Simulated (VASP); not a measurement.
# Mn (P6/mmm) in VASP: further runs

The runs below take Mn through single point, relaxation of cell and atoms, with r2SCAN.

Program: VASP 6.6.1. These are calculated values, not measurements. Logs are shortened: lines on timing, memory, paths and dates and some standing lists are left out, and cuts for length are marked.

### 1 The cell of the first run

Symmetry: P6/mmm, No. 191, hexagonal system. The conventional cell has a = 4.630 Å, b = 4.630 Å, c = 2.797 Å, α = 90.00°, β = 90.00°, γ = 120.00°. Mn (site symmetry 6/mmm) has 14 Mn at 2.80 to 3.02 Å within 3.7 Å. Within 3.5 Å of Mn (site symmetry -6m2) lie 11 Mn at 2.67 to 3.02 Å.

This isn't the form of Mn at room conditions, which is a 58-atom cubic cell.

### 2 Single point, r2SCAN, collinear spin, ferromagnetic start (17.31 Å³/atom)

Input file POSCAR:

```
Mn
1.0
    4.6304584037      0.0000000000      0.0000000000
   -2.3152292018      4.0100946088      0.0000000000
    0.0000000000      0.0000000000      2.7970645473
Mn
3
Direct
    0.0000000000      0.0000000000      0.0000000000
    0.3333333333      0.6666666667      0.5000000000
    0.6666666667      0.3333333333      0.5000000000
```

Input file INCAR.step1:

```
PREC     = Accurate       # precision mode
ENCUT    = 520            # plane-wave cutoff, eV
ISMEAR   = -1             # smearing method
SIGMA    = 0.05           # smearing width, eV
LREAL    = False          # projectors in reciprocal space
LASPH    = True           # aspherical terms in the spheres
NELM     = 150            # most SCF steps
ISPIN    = 2              # spin polarisation
MAGMOM   = 3.728 3.741 3.741 # initial moments
LMAXMIX  = 4              # l up to which the mixer works
NBANDS   = 30             # bands
GGA      = PE             # functional
ALGO     = Normal         # electronic algorithm
EDIFF    = 1E-4           # SCF threshold, eV
LWAVE    = True           # write WAVECAR
LCHARG   = False          # write CHGCAR
```

Input file INCAR.step2:

```
PREC     = Accurate       # precision mode
ENCUT    = 520            # plane-wave cutoff, eV
EDIFF    = 1E-6           # SCF threshold, eV
ISMEAR   = -1             # smearing method
SIGMA    = 0.05           # smearing width, eV
LREAL    = False          # projectors in reciprocal space
LASPH    = True           # aspherical terms in the spheres
NELM     = 150            # most SCF steps
ALGO     = Normal         # electronic algorithm
ISIF     = 2              # what is computed and relaxed
LWAVE    = False          # write WAVECAR
LCHARG   = True           # write CHGCAR
ISPIN    = 2              # spin polarisation
MAGMOM   = 3.728 3.741 3.741 # initial moments
LORBIT   = 11             # projections on sites
LMAXMIX  = 4              # l up to which the mixer works
METAGGA  = R2SCAN         # meta-GGA
LMIXTAU  = True         
LELF     = True           # ELF
LVHAR    = True         
NBANDS   = 30             # bands
ISTART   = 1
```

Input file KPOINTS:

```
regular mesh
0
Gamma
  9 9 13
```

Potentials or basis: VASP PAW PBE potentials, release 64 (Mn_pv).

On the command line:

```
$ cat potpaw_PBE.64/Mn_pv/POTCAR > POTCAR
$ cp INCAR.step1 INCAR
$ mpirun -np 1 vasp_std > vasp.out
$ cp INCAR.step2 INCAR
$ mpirun -np 1 vasp_std > vasp.out
```

OUTCAR:

```text
PREC = Accurate
   ENCUT = 520
   EDIFF = 1E-6
   ISMEAR = -1
   LREAL = False
   LASPH = True
   NELM = 150
   ISIF = 2
   ISPIN = 2
   LORBIT = 11
   METAGGA = R2SCAN
   ISTART = 1

 ion  position               nearest neighbor table
   1  0.000  0.000  0.000-   2 3.02   3 3.02   2 3.02   3 3.02   2 3.02   2 3.02   3 3.02   3 3.02
                             3 3.02   3 3.02   2 3.02   2 3.02
   2  0.333  0.667  0.500-   3 2.67   3 2.67   3 2.67   1 3.02   1 3.02   1 3.02   1 3.02   1 3.02
                             1 3.02
   3  0.667  0.333  0.500-   2 2.67   2 2.67   2 2.67   1 3.02   1 3.02   1 3.02   1 3.02   1 3.02
                             1 3.02

  LATTYP: Found a hexagonal cell.
 ALAT       =     4.6304584037
 C/A-ratio  =     0.6040578067

  Lattice vectors:

 A1 = (   4.6304584037,   0.0000000000,   0.0000000000)
 A2 = (  -2.3152292018,   4.0100946088,   0.0000000000)
 A3 = (   0.0000000000,   0.0000000000,   2.7970645473)

Analysis of symmetry for initial positions (statically):
=====================================================================
 Subroutine PRICEL returns:
 Original cell was already a primitive cell.

 Routine SETGRP: Setting up the symmetry group for a
 hexagonal supercell.

 Subroutine GETGRP returns: Found 24 space group operations
 (whereof 24 operations were pure point group operations)
 out of a pool of 24 trial point group operations.

The static configuration has the point symmetry D_6h.

Analysis of symmetry for dynamics (positions and initial velocities):
=====================================================================
 Subroutine PRICEL returns:
 Original cell was already a primitive cell.

 Routine SETGRP: Setting up the symmetry group for a
 hexagonal supercell.

 Subroutine GETGRP returns: Found 24 space group operations
 (whereof 24 operations were pure point group operations)
 out of a pool of 24 trial point group operations.

The dynamic configuration has the point symmetry D_6h.

Analysis of structural, dynamic, and magnetic symmetry:
=====================================================================
 Subroutine PRICEL returns:
 Original cell was already a primitive cell.

 Routine SETGRP: Setting up the symmetry group for a
 hexagonal supercell.

 Subroutine GETGRP returns: Found 24 space group operations
 (whereof 24 operations were pure point group operations)
 out of a pool of 24 trial point group operations.

The overall configuration has the point symmetry D_6h.

 Subroutine INISYM returns: Found 24 space group operations
 (whereof 24 operations are pure point group operations),
 and found     1 'primitive' translations

----------------------------------------------------------------------------------------

                                     Primitive cell

  volume of cell :      51.9375

  direct lattice vectors                    reciprocal lattice vectors
     4.630458404  0.000000000  0.000000000     0.215961340  0.124685338  0.000000000
    -2.315229202  4.010094609  0.000000000     0.000000000  0.249370675  0.000000000
     0.000000000  0.000000000  2.797064547     0.000000000  0.000000000  0.357517670

  length of vectors
     4.630458404  4.630458404  2.797064547     0.249370675  0.249370675  0.357517670

  position of ions in fractional coordinates (direct lattice)
     0.000000000  0.000000000  0.000000000
     0.333333333  0.666666667  0.500000000
     0.666666667  0.333333333  0.500000000

  ion indices of the primitive-cell ions
   primitive index   ion index
                 1           1
                 2           2
                 3           3

----------------------------------------------------------------------------------------

 KPOINTS: regular mesh

Automatic generation of k-mesh.
 Grid dimensions read from file:
 generate k-points for:    9    9   13

 Generating k-lattice:

  Cartesian coordinates                     Fractional coordinates (reciprocal lattice)
     0.023995704  0.013853926  0.000000000     0.111111111 -0.000000000  0.000000000
     0.000000000  0.027707853  0.000000000     0.000000000  0.111111111  0.000000000
     0.000000000  0.000000000  0.027501359     0.000000000  0.000000000  0.076923077

  Length of vectors
     0.027707853  0.027707853  0.027501359

  Shift w.r.t. Gamma in fractional coordinates (k-lattice)
     0.000000000  0.000000000  0.000000000

 Subroutine IBZKPT returns following result:
 ===========================================

 Found     84 irreducible k-points:

 Following reciprocal coordinates:
            Coordinates               Weight
  0.000000  0.000000  0.000000      1.000000
  0.111111 -0.000000  0.000000      6.000000
  0.222222 -0.000000  0.000000      6.000000
  0.333333 -0.000000  0.000000      6.000000
  0.444444 -0.000000  0.000000      6.000000
  0.111111  0.111111  0.000000      6.000000
[... 16 lines left out ...]
  0.333333  0.222222  0.076923     24.000000
  0.333333  0.333333  0.076923      4.000000
 [... further k-points ...]
   k-points           NKPTS =     84   k-points in BZ     NKDIM =     84   number of bands    NBANDS=     30
   number of dos      NEDOS =    301   number of ions     NIONS =      3
   total plane-waves  NPLWV =  31104
   dimension x,y,z NGX =    36 NGY =   36 NGZ =   24
   dimension x,y,z NGXF=    72 NGYF=   72 NGZF=   48
   ions per type =               3
   NGX,Y,Z   is equivalent  to a cutoff of  12.92, 12.92, 14.26 a.u.
   NGXF,Y,Z  is equivalent  to a cutoff of  25.85, 25.85, 28.53 a.u.
 SYSTEM =  unknown system
   PREC   = accura    normal or accurate (medium, high low for compatibility)
   ISTART =      1    job   : 0-new  1-cont  2-samecut
   ICHARG =      0    charge: 1-file 2-atom 10-const
   ISPIN  =      2    spin polarized calculation?
   LNONCOLLINEAR =      F non collinear calculations
   LSORBIT =      F    spin-orbit coupling
   LASPH  =      T    aspherical Exc in radial PAW
   ENCUT  =  520.0 eV  38.22 Ry    6.18 a.u.   8.61  8.61  5.20*2*pi/ulx,y,z
   NELM   =    150;   NELMIN=  2; NELMDL=  0     # of ELM steps
   EDIFF  = 0.1E-05   stopping-criterion for ELM
   LREAL  =      F    real-space projection
[... 7 lines left out ...]
   TEBEG  =    0.0;   TEEND  =   0.0 temperature during run
   PSTRESS=    0.0 pullay stress
   NELECT =      39.0000    total number of electrons
   NUPDOWN=      -1.0000    fix difference up-down
   EMIN   =  10.00;   EMAX   =-10.00  energy-range for DOS
   EFERMI =   0.00;   METHOD = LEGACY
   ISMEAR =    -1;   SIGMA  =   0.05  broadening in eV -4-tet -1-fermi 0-gaus
   EFERMI_NEDOS =   21; number of points for ismear=-14 and -15
   IALGO  =     38    algorithm
   IMIX   =      4    mixing-type and parameters
     AMIX     =   0.40;   BMIX     =  1.00
     AMIX_MAG =   1.60;   BMIX_MAG =  1.00
  volume/ion in A,a.u.               =      17.31       116.83
  Fermi-wavevector in a.u.,A,eV,Ry     =   1.487999  2.811911 30.125222  2.214141
  Thomas-Fermi vector in A             =   2.601089
   LORBIT       =     11    0 simple, 1 ext, 2 COOP (PROOUT), +10 PAW based schemes
   METAGGA = R2SCAN    functional components
   LHFCALC =     F    Hartree Fock is set to
   AEXX    =    0.0000 exact exchange contribution
   IVDW    =     0    specifies the selected vdW correction
   LEPSILON=     F    determine dielectric tensor
   LRPA    =     F    only Hartree local field effects (RPA)
 spin polarized calculation
  energy-cutoff  :      520.00
  volume of cell :       51.94
 maximum number of plane-waves:      1422
 NGX is ok and might be reduce to    36

 number of electron      39.0000028 magnetization      11.8664553

 Free energy of the ion-electron system (eV)
  ---------------------------------------------------
  ext. energy  EPLUGINS =         0.00000000
  ---------------------------------------------------
  free energy    TOTEN  =       -43.58683665 eV

  energy without entropy =      -43.56686088  energy(sigma->0) =      -43.57684876

 E-fermi :   5.8551     XC(G=0): -12.2305

 val. band max:        5.8467908521   @ k =   0.3333   0.1111   0.0769
 cond. band min:       5.8596678577   @ k =   0.2222  -0.0000   0.2308
 fundamental gap:      0.0128770055
 Fermi energy:         5.8551091918

 spin component 1

 k-point     1 :       0.0000    0.0000    0.0000
  band No.  band energies     occupation
      1     -46.2357      1.00000
      2     -46.2356      1.00000
      3     -46.1846      1.00000
      4     -46.1601      1.00000
      5     -46.1429      1.00000
      6     -46.1428      1.00000
[... 22 lines left out ...]
     29       9.9746      0.00000
     30      11.1240      0.00000

 k-point     2 :       0.1111   -0.0000    0.0000
  band No.  band energies     occupation
      1     -46.2383      1.00000
      2     -46.2344      1.00000
      3     -46.1838      1.00000
      4     -46.1607      1.00000
      5     -46.1391      1.00000
      6     -46.1389      1.00000
[... 718 lines left out ...]
 k-point    24 :       0.3333    0.3333    0.0769
  band No.  band energies     occupation
      1     -46.2485      1.00000
      2     -46.1852      1.00000
      3     -46.1852      1.00000
      4     -46.1775      1.00000
      5     -46.1775      1.00000
      6     -46.0989      1.00000
[... 22 lines left out ...]
     29      13.8689      0.00000
     30      13.9291      0.00000

 [... further k-points ...]

 spin component 2

 k-point     1 :       0.0000    0.0000    0.0000
  band No.  band energies     occupation
      1     -40.7699      1.00000
      2     -40.7696      1.00000
      3     -40.6483      1.00000
      4     -40.6481      1.00000
      5     -40.6318      1.00000
      6     -40.5987      1.00000
[... 22 lines left out ...]
     29      12.6309      0.00000
     30      14.0994      0.00000

 k-point     2 :       0.1111   -0.0000    0.0000
  band No.  band energies     occupation
      1     -40.7732      1.00000
      2     -40.7685      1.00000
      3     -40.6458      1.00000
      4     -40.6438      1.00000
      5     -40.6308      1.00000
      6     -40.5995      1.00000
[... 718 lines left out ...]
 k-point    24 :       0.3333    0.3333    0.0769
  band No.  band energies     occupation
      1     -40.7879      1.00000
      2     -40.7087      1.00000
      3     -40.7087      1.00000
      4     -40.6220      1.00000
      5     -40.6220      1.00000
      6     -40.6079      1.00000
[... 22 lines left out ...]
     29      16.2798      0.00000
     30      16.2800      0.00000

 [... further k-points ...]

------------------------ aborting loop because EDIFF is reached ----------------------------------------

  FORCE on cell =-STRESS in cart. coord.  units (eV):
  Direction    XX          YY          ZZ          XY          YZ          ZX
  --------------------------------------------------------------------------------------
  -------------------------------------------------------------------------------------
  Total       -2.0364924     -2.0364924     -2.0198926     -0.0000000      0.0000000      0.0000000
  in kB      -62.8220757    -62.8220757    -62.3100007     -0.0000000      0.0000000      0.0000000
  external PRESSURE =     -62.6513841 kB  Pullay stress =       0.0000000 kB

 VOLUME and BASIS-vectors are now :
 -----------------------------------------------------------------------------
  energy-cutoff  :      520.00
  volume of cell :       51.94
      direct lattice vectors                 reciprocal lattice vectors
     4.630458404  0.000000000  0.000000000     0.215961340  0.124685338  0.000000000
    -2.315229202  4.010094609  0.000000000     0.000000000  0.249370675  0.000000000
     0.000000000  0.000000000  2.797064547     0.000000000  0.000000000  0.357517670

 POSITION                                       TOTAL-FORCE (eV/Angst)
 -----------------------------------------------------------------------------------
      0.00000      0.00000      0.00000         0.000000      0.000000     -0.000000
     -0.00000      2.67340      1.39853         0.000000      0.000000      0.000000
      2.31523      1.33670      1.39853        -0.000000     -0.000000     -0.000000
 -----------------------------------------------------------------------------------
    total drift:                                0.000000      0.000000     -0.000000

  FREE ENERGIE OF THE ION-ELECTRON SYSTEM (eV)
  ---------------------------------------------------
  free  energy   TOTEN  =       -43.5868366451 eV

  energy  without entropy=      -43.5668608820  energy(sigma->0) =      -43.57684876

 total charge

# of ion       s       p       d       tot
------------------------------------------
    1        0.310   6.202   4.875  11.387
    2        0.334   6.197   4.914  11.445
    3        0.334   6.197   4.914  11.445
--------------------------------------------------
tot          0.977  18.596  14.703  34.276

 magnetization (x)

# of ion       s       p       d       tot
------------------------------------------
    1       -0.007  -0.036   3.963   3.921
    2        0.002  -0.009   3.930   3.923
    3        0.002  -0.009   3.930   3.923
--------------------------------------------------
tot         -0.002  -0.053  11.822  11.767
```

Run time: 7.6 min. Hardware: 1 thread of AMD EPYC 9R45 (Zen 5), shared host; peak memory 0.29 GiB.

Results:

```yaml
Free_energy: -43.5868 eV
Pressure: -6.3 GPa
Net_moment: 11.87 μB per cell
Site_moments: Mn +3.92 μB
Valence_electrons_inside_the_program's_atomic_spheres: Mn 11.39, 11.45 (each value once)
```

Levels at points of the mesh, in eV from the Fermi level:
Spin up:
```
           k point  band 23  band 24  band 25  band 26  band 27  band 28
(0.00, 0.00, 0.00)    -2.23    -1.47    -1.47     4.12     4.12     4.12
```
Spin down:
| k point | band 9 | band 10 | band 11 | band 12 | band 13 | band 14 | band 15 | band 16 | band 17 | band 18 |
| --- | --- | --- | --- | --- | --- | --- | --- | --- | --- | --- |
| (0.00, 0.00, 0.00) | -46.34 | -7.40 | -0.45 | -0.45 | -0.39 | -0.31 | -0.31 | 1.01 | 1.94 | 2.35 |

Caveat: the cell stands under tension; the PAW data sets were made with another functional, which shifts forces and pressure a little.

### 3 Single point, r2SCAN, collinear spin, ferromagnetic start

This run uses another cell than the first one, of 15.46 Å³/atom.

Input file POSCAR:

```
Mn
1.0
    4.4587998685      0.0000000000      0.0000000000
   -2.2293999342      3.8614339565      0.0000000000
    0.0000000000      0.0000000000      2.6933728690
Mn
3
Direct
    0.0000000000      0.0000000000      0.0000000000
    0.3333333333      0.6666666667      0.5000000000
    0.6666666667      0.3333333333      0.5000000000
```

INCAR.step1, as its differences from that of step 2:

```diff
@@ -8,3 +8,3 @@
 ISPIN    = 2              # spin polarisation
-MAGMOM   = 3.728 3.741 3.741 # initial moments
+MAGMOM   = 3.733 3.742 3.742 # initial moments
 LMAXMIX  = 4              # l up to which the mixer works
```

INCAR.step2, as its differences from that of step 2:

```diff
@@ -11,5 +11,5 @@
 LWAVE    = False          # write WAVECAR
-LCHARG   = True           # write CHGCAR
+LCHARG   = False          # write CHGCAR
 ISPIN    = 2              # spin polarisation
-MAGMOM   = 3.728 3.741 3.741 # initial moments
+MAGMOM   = 3.733 3.742 3.742 # initial moments
 LORBIT   = 11             # projections on sites
@@ -18,4 +18,2 @@
 LMIXTAU  = True         
-LELF     = True           # ELF
-LVHAR    = True         
 NBANDS   = 30             # bands
```

Input file KPOINTS:

```
regular mesh
0
Gamma
  11 11 15
```

Potentials or basis: VASP PAW PBE potentials, release 64 (Mn_pv).

On the command line:

```
$ cat potpaw_PBE.64/Mn_pv/POTCAR > POTCAR
$ cp INCAR.step1 INCAR
$ mpirun -np 1 vasp_std > vasp.out
$ cp INCAR.step2 INCAR
$ mpirun -np 1 vasp_std > vasp.out
```

It took 11 min on 1 thread of AMD EPYC 9R45 (Zen 5), shared host; peak memory 0.33 GiB.

The run converged. Its results:

```yaml
Free_energy: -43.6986 eV
Pressure: 0.2 GPa
Net_moment: 11.31 μB per cell
Site_moments: Mn +3.72, +3.77 (each value once) μB
Valence_electrons_inside_the_program's_atomic_spheres: Mn 11.48, 11.55 (each value once)
```

Levels at points of the mesh, in eV from the Fermi level:
Spin up:
```
           k point  band 22  band 23  band 24  band 25  band 26  band 27  band 28  band 29
(0.00, 0.00, 0.00)    -1.90    -1.90    -0.98    -0.98     4.88     4.88     4.90     4.90
```
Spin down:
| k point | band 12 | band 13 | band 14 | band 15 | band 16 | band 17 |
| --- | --- | --- | --- | --- | --- | --- |
| (0.00, 0.00, 0.00) | -0.56 | -0.56 | -0.38 | -0.38 | 0.99 | 1.95 |

Caveat: the PAW data sets were made with another functional, which shifts forces and pressure a little.

(Continued in part 2 of 2.)
